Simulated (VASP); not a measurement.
Input of a VASP 6.6.1 run:

The input INCAR:

```
PREC     = Accurate       # precision mode
ENCUT    = 520            # plane-wave cutoff, eV
EDIFF    = 1E-7           # SCF threshold, eV
ISMEAR   = -1             # smearing method
SIGMA    = 0.02           # smearing width, eV
LREAL    = False          # projectors in reciprocal space
LASPH    = True           # aspherical terms in the spheres
NELM     = 60             # most SCF steps
ALGO     = Normal         # electronic algorithm
ISIF     = 2              # what is computed and relaxed
LWAVE    = False          # write WAVECAR
LCHARG   = True           # write CHGCAR
LDIPOL   = True         
IDIPOL   = 3            
DIPOL    = 0.5 0.5 0.285
GGA      = PE             # functional
LELF     = True           # ELF
LVHAR    = True         
LVACPOTAV= True         
NBANDS   = 20             # bands
```

The input KPOINTS:

```
regular mesh
0
Gamma
  12 12 1
```

POSCAR

```
Te2Mo
1.0
    3.6325883826      0.0000000000      0.0000000000
   -1.8162941913      3.1459138208      0.0000000000
    0.0000000000      0.0000000000     31.5341825584
Mo Te
1 2
Direct
    0.3333333333      0.6666666667      0.2854045759
    0.6666666667      0.3333333333      0.3413558521
    0.6666666667      0.3333333333      0.2294532997
```

Potentials or basis: VASP PAW PBE potentials, release 64 (Mo_sv, Te).

The run is started by

```console
$ cat potpaw_PBE.64/Mo_sv/POTCAR potpaw_PBE.64/Te/POTCAR > POTCAR
$ mpirun -np 1 vasp_std > vasp.out
```

(1) Estimate the ionisation potential of the upper face.

(2) Predict the band gap on the k mesh.

(3) What does it give for the largest force?

Answers

(1) 5.02 eV.

(2) 0.90 eV, direct.

(3) 0.228 eV/Å.

Caveat: the cell differs from its parent crystal (strain +2.0%); spin-orbit coupling is left out, which moves the levels of the heavy elements.

The PBE single point behind this (3 atoms in its input) took 1.8 min (wall time) on one MPI rank of Intel Xeon 6975P-C (Granite Rapids). The host was shared with other jobs, which can slow a run.
